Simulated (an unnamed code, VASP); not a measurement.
## Two plane-wave programs on Y

The input INCAR:

```
SYSTEM = Y
AGGAC = 1.0
AGGAX = 1.0
ALDAC = 0.0
ALDAX = 1.0
ALGO = Normal
EDIFF = 1E-6
ENCUT = 520
GGA = B5
ISIF = 2
ISMEAR = -1
LASPH = .True.
LCHARG = .False.
LREAL = .False.
LWAVE = .False.
NBANDS = 18
NELM = 60
PREC = Accurate
SIGMA = 0.1
```

KPOINTS

```
k-points
0
Gamma
  8 8 8
  0 0 0
```

The input POSCAR:

```
Y
1.0
    0.0000000000      3.8908044374      3.8908044374
    3.8908044374      0.0000000000      3.8908044374
    3.8908044374      3.8908044374      0.0000000000
Y
2
Direct
    0.1250000000      0.1250000000      0.1250000000
    0.8750000000      0.8750000000      0.8750000000
```

Input for the unnamed code:

```yaml
crystal:
  lattice:
    - [0.0, 3.8908044374, 3.8908044374]
    - [3.8908044374, 0.0, 3.8908044374]
    - [3.8908044374, 3.8908044374, 0.0]
  atoms:
    - { symbol: "Y", position: [0.125, 0.125, 0.125] }
    - { symbol: "Y", position: [0.875, 0.875, 0.875] }
hamiltonian:
  xc: blyp
  pseudopotentials:
    kind: paw
    paw:
      "Y": "pseudopotentials/Y.paw"
basis:
  ecutwfc: 420
  fft_grid_basis: typed
kpoints:
  mp_grid: { grid: [8, 8, 8], shift: [0, 0, 0] }
magnetization:
  spin_polarized: false
scf:
  occupations: { method: fermi_dirac, width: 0.1 }
  lower_state_search: "off"
output:
  stress: true
  write_density: true
  write_potential: true
  elf: true
  volumetric_format: npy
```

Alike in both runs: task single point; functional BLYP; k mesh 8 × 8 × 8; occupations fermi-dirac, width 0.1 eV; no spin polarisation.

```csv
,VASP,unnamed code
version,VASP 6.6.1,unnamed code
potentials or method,"VASP PAW PBE potentials, release 64 (Y_sv)","plane waves (420 eV) with PAW, scalar-relativistic"
plane-wave cutoff (eV),520,420
valence electrons in the cell,22,22
```

```csv
,VASP,unnamed code,unnamed code less VASP
pressure (GPa),-0.3,-0.2,+0.13
```

VASP's potentials were made for PBE, not for BLYP.

Run times:

|  | unnamed code | VASP |
| --- | --- | --- |
| wall time | 2.1 s | not given |
| run on | 2 threads | 1 core |
| processor | Arm Neoverse V2 | Intel Xeon 6975P-C (Granite Rapids) |
| launch command | not recorded | `mpirun -np 1 vasp_std > vasp.out` |

Each run was timed once on a host shared with other jobs, which can slow it. A time includes anything else that the run computed. The unnamed code was a development build. These times show the scale of the cost.
